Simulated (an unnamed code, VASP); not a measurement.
Two plane-wave programs on MoSe

```
CELL_PARAMETERS angstrom
0.00000 3.30062 3.30062
3.30062 0.00000 3.30062
3.30062 3.30062 0.00000
ATOMIC_POSITIONS crystal
Mo 0.00000 0.00000 0.00000
Se 0.25000 0.25000 0.25000
```

Alike in both runs: task single point; functional PBE; k mesh 12 × 12 × 12; occupations gaussian, width 0.1 eV; collinear spin; Hubbard terms Mo d U = 4.38 eV.

|  | VASP | unnamed code |
| --- | --- | --- |
| version | VASP 6.6.1 | unnamed code |
| potentials or method | VASP PAW PBE potentials, release 64 (Mo_sv, Se) | scalar-relativistic, plane waves, PAW |
| plane-wave cutoff (eV) | 520 | 420 |
| valence electrons in the cell | 20 | 30 |

|  | VASP | unnamed code | unnamed code less VASP |
| --- | --- | --- | --- |
| gap on the k mesh at the Fermi level (eV) | none | none | - |
| pressure (GPa) | -5.9 | -5.0 | +0.87 |
| net moment per atom (μB) | 2.00 | 2.00 | 0.000 |
| size of the moment on the site where the two differ most (μB) | 3.71 | 3.46 | -0.249 |

Site moments also hang on the region over which each program counts them. The programs project onto different local orbitals, so the same U acts differently, and such runs can settle in different states. A gap of «none» marks a metal or a gap that the smearing closes. VASP's potentials hold 20 valence electrons a cell and the unnamed code's 30, so a difference there can come from the potentials and not from the codes. The unnamed code's warnings: filled band counts differ across k points.

Time and hardware:

|  | VASP | unnamed code |
| --- | --- | --- |
| wall time | not given | 20 s |
| run on | 1 core | 1 thread |
| processor | AMD EPYC 9R14 (Zen 4) | Intel Xeon Platinum 8375C (Ice Lake) |
| launch command | `mpirun -np 1 vasp_std > vasp.out` | `dft run input.yaml --threads 1 --pin off --max-ram 2560MiB --backend cpu --events-out ev --progress --plain --runs-dir out` |

Each time is that of a single run on a host shared with other jobs, which can slow it. A time includes anything else that the run computed. The unnamed code was a development build. These times show the scale of the cost.
